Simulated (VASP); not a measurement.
Set up this calculation in VASP 6.6.1, as the native input.

- Task: single point
- Functional: PBE
- Potentials or basis: VASP PAW PBE potentials, release 64 (Pa, H)
- Cutoff: 520 eV
- k mesh: 12 × 12 × 12
- Occupations: gaussian, width 0.05 eV
- Spin: collinear spin
- Starting moments: [0.05, 0.0, 0.0] μB
- Dipole correction: no
- Further INCAR settings: ALGO = Normal; EDIFF = 1e-06; NBANDS = 18

The structure of PaH2 lies in POSCAR:

```
PaH2
1.0
   -2.0143437112      2.0143437112      2.0663275914
    2.0143437112     -2.0143437112      2.0663275914
    2.0143437112      2.0143437112     -2.0663275914
Pa H
1 2
Direct
    0.0000000000      0.0000000000      0.0000000000
    0.7500000000      0.2500000000      0.5000000000
    0.2500000000      0.7500000000      0.5000000000
```

The input as run:

INCAR

```
PREC = Accurate
ENCUT = 520
EDIFF = 1E-6
ISMEAR = 0
SIGMA = 0.05
LREAL = F
LASPH = T
NELM = 150
ALGO = Normal
ISIF = 2
LWAVE = F
LCHARG = F
ISPIN = 2
MAGMOM = 0.05 0 0
LORBIT = 11
LMAXMIX = 6
GGA = PE
NBANDS = 18
```

KPOINTS

```
Automatic mesh
0
Gamma
  12 12 12
```

Potentials or basis: VASP PAW PBE potentials, release 64 (Pa, H).

Run with:

```bash
$ cat potpaw_PBE.64/Pa/POTCAR potpaw_PBE.64/H/POTCAR > POTCAR
$ mpirun -np 1 vasp_std > vasp.out
```

Results of the run:

- Pressure: 0.1 GPa
- Net moment: 0.00 μB per cell
- Valence electrons inside the program's atomic spheres: Pa 10.70; H 0.58

It took 2.2 min on 1 thread of Intel(R) Xeon(R) Platinum 8559C (Emerald Rapids) (shared host), peak memory 0.31 GiB.
